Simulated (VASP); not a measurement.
# PrScO (P4/mmm) in VASP: further runs, part 2 of 2

VASP 6.6.1. Earlier steps stand in the parts before.

## Step 3: Single point, PBE (18.88 Å³/atom)

This run uses another cell than the first one, of 18.88 Å³/atom.

INCAR reads:

```
SYSTEM = PrScO
  PREC = Accurate
  ENCUT = 600
  EDIFF = 1E-6
  ISMEAR = 0
  SIGMA = 0.1
  LREAL = .FALSE.
  LASPH = .TRUE.
  NELM = 200
  ALGO = Normal
  ISIF = 2
  LWAVE = .FALSE.
  LCHARG = .TRUE.
  GGA = PE
  LELF = .TRUE.
  LVHAR = .TRUE.
  NBANDS = 21
  GGA_COMPAT = .FALSE.
  LMAXMIX = 6
```

KPOINTS reads:

```
regular mesh
0
G
  10 10 8
  0 0 0
```

POSCAR reads:

```
PrScO
1.0
    3.6717700114      0.0000000000      0.0000000000
    0.0000000000      3.6717700114      0.0000000000
    0.0000000000      0.0000000000      4.2008198470
Pr Sc O
1 1 1
Direct
    0.0000000000      0.0000000000      0.5000000000
    0.5000000000      0.5000000000      0.0000000000
    0.5000000000      0.5000000000      0.5000000000
```

Potentials or basis: VASP PAW PBE potentials, release 64 (Pr_3, Sc_sv, O), 4f in core.

Command:

```sh
$ cat potpaw_PBE.64/Pr_3/POTCAR potpaw_PBE.64/Sc_sv/POTCAR potpaw_PBE.64/O/POTCAR > POTCAR
$ mpirun -np 1 vasp_std > vasp.out
```

OUTCAR:

```text
SYSTEM = PrScO
   PREC = Accurate
   ENCUT = 600
   EDIFF = 1E-6
   ISMEAR = 0
   LREAL = .FALSE.
   LASPH = .TRUE.
   NELM = 200
   ISIF = 2
   GGA = PE

 ion  position               nearest neighbor table
   1  0.000  0.000  0.500-   3 2.60   3 2.60   3 2.60   3 2.60   2 3.34   2 3.34   2 3.34   2 3.34
                             2 3.34   2 3.34   2 3.34   2 3.34
   2  0.500  0.500  0.000-   3 2.10   3 2.10   1 3.34   1 3.34   1 3.34   1 3.34   1 3.34   1 3.34
                             1 3.34   1 3.34
   3  0.500  0.500  0.500-   2 2.10   2 2.10   1 2.60   1 2.60   1 2.60   1 2.60

  LATTYP: Found a simple tetragonal cell.
 ALAT       =     3.6717700114
 C/A-ratio  =     1.1440857771

  Lattice vectors:

 A1 = (   3.6717700114,   0.0000000000,   0.0000000000)
 A2 = (   0.0000000000,   3.6717700114,   0.0000000000)
 A3 = (   0.0000000000,   0.0000000000,   4.2008198470)

Analysis of symmetry for initial positions (statically):
=====================================================================
 Subroutine PRICEL returns:
 Original cell was already a primitive cell.

 Routine SETGRP: Setting up the symmetry group for a
 simple tetragonal supercell.
[... 169 lines left out ...]

 E-fermi :   5.1188     XC(G=0): -10.6910

 val. band max:        5.0962866242   @ k =   0.3000   0.1000   0.3750
 cond. band min:       5.1195794499   @ k =   0.1000   0.1000   0.5000
 fundamental gap:      0.0232928257
 Fermi energy:         5.1188153082

 k-point     1 :       0.0000    0.0000    0.0000
  band No.  band energies     occupation
      1     -44.3749      2.00000
      2     -31.1250      2.00000
      3     -23.1309      2.00000
      4     -22.9990      2.00000
      5     -22.9990      2.00000
      6     -14.5448      2.00000
[... 565 lines left out ...]
     20       8.5164      0.00000
     21       9.6695      0.00000

 [... further k-points ...]

------------------------ aborting loop because EDIFF is reached ----------------------------------------

  FORCE on cell =-STRESS in cart. coord.  units (eV):
  Direction    XX          YY          ZZ          XY          YZ          ZX
  --------------------------------------------------------------------------------------
  -------------------------------------------------------------------------------------
  Total        0.9871271      0.9871271      1.3319310      0.0000000      0.0000000      0.0000000
  in kB       27.9253514     27.9253514     37.6796883      0.0000000      0.0000000      0.0000000
  external PRESSURE =      31.1767970 kB  Pullay stress =       0.0000000 kB

 VOLUME and BASIS-vectors are now :
 -----------------------------------------------------------------------------
  energy-cutoff  :      600.00
  volume of cell :       56.64
      direct lattice vectors                 reciprocal lattice vectors
     3.671770011  0.000000000  0.000000000     0.272348213  0.000000000  0.000000000
     0.000000000  3.671770011  0.000000000     0.000000000  0.272348213  0.000000000
     0.000000000  0.000000000  4.200819847     0.000000000  0.000000000  0.238048771

 POSITION                                       TOTAL-FORCE (eV/Angst)
 -----------------------------------------------------------------------------------
      0.00000      0.00000      2.10041         0.000000      0.000000      0.000000
      1.83589      1.83589      0.00000         0.000000      0.000000      0.000000
      1.83589      1.83589      2.10041         0.000000      0.000000      0.000000
 -----------------------------------------------------------------------------------
    total drift:                                0.000000      0.000000     -0.000000

  FREE ENERGIE OF THE ION-ELECTRON SYSTEM (eV)
  ---------------------------------------------------
  free  energy   TOTEN  =       -21.8627764818 eV

  energy  without entropy=      -21.8571288267  energy(sigma->0) =      -21.85995265
```

OSZICAR:

```text
N       E                     dE             d eps       ncg     rms          rms(c)
DAV:   1     0.357890047386E+03    0.35789E+03   -0.15202E+04  4434   0.152E+03
DAV:   2     0.128036083746E+02   -0.34509E+03   -0.33620E+03  4532   0.454E+02
DAV:   3    -0.234086963033E+02   -0.36212E+02   -0.35235E+02  7093   0.137E+02
DAV:   4    -0.252882472400E+02   -0.18796E+01   -0.18563E+01  7084   0.278E+01
DAV:   5    -0.253607235927E+02   -0.72476E-01   -0.72361E-01  6021   0.390E+00    0.129E+01
DAV:   6    -0.219592836075E+02    0.34014E+01   -0.18860E+01  6904   0.349E+01    0.571E+00
DAV:   7    -0.219075863706E+02    0.51697E-01   -0.17299E+00  5973   0.812E+00    0.325E+00
DAV:   8    -0.218796205021E+02    0.27966E-01   -0.37410E-01  6391   0.491E+00    0.931E-01
DAV:   9    -0.218660314752E+02    0.13589E-01   -0.33520E-02  7232   0.155E+00    0.456E-01
DAV:  10    -0.218632420490E+02    0.27894E-02   -0.40013E-02  6393   0.142E+00    0.240E-01
DAV:  11    -0.218627251265E+02    0.51692E-03   -0.44775E-03  6159   0.490E-01    0.581E-02
DAV:  12    -0.218627844061E+02   -0.59280E-04   -0.25731E-04  5825   0.122E-01    0.267E-02
DAV:  13    -0.218627773314E+02    0.70747E-05   -0.50411E-05  6976   0.575E-02    0.809E-03
DAV:  14    -0.218627764818E+02    0.84959E-06   -0.21599E-06  4653   0.119E-02
   1 F= -.21862776E+02 E0= -.21859953E+02  d E =-.564766E-02
```

It took 82 s on 1 thread of Intel Xeon Platinum 8488C (Sapphire Rapids), shared host; peak memory 0.31 GiB.

What came out:

| Quantity | Value |
| --- | --- |
| Free energy | -21.8628 eV |
| Pressure | 3.1 GPa |
| Band gap on the k mesh | zero (bands 14 and 15 overlap by 1.49 eV) |

Caveat: the cell stands under pressure; spin-orbit coupling is left out, which moves the levels of the heavy elements; the 4f electrons are frozen in the core, so they carry no moment and show no levels; the run has no spin polarisation.
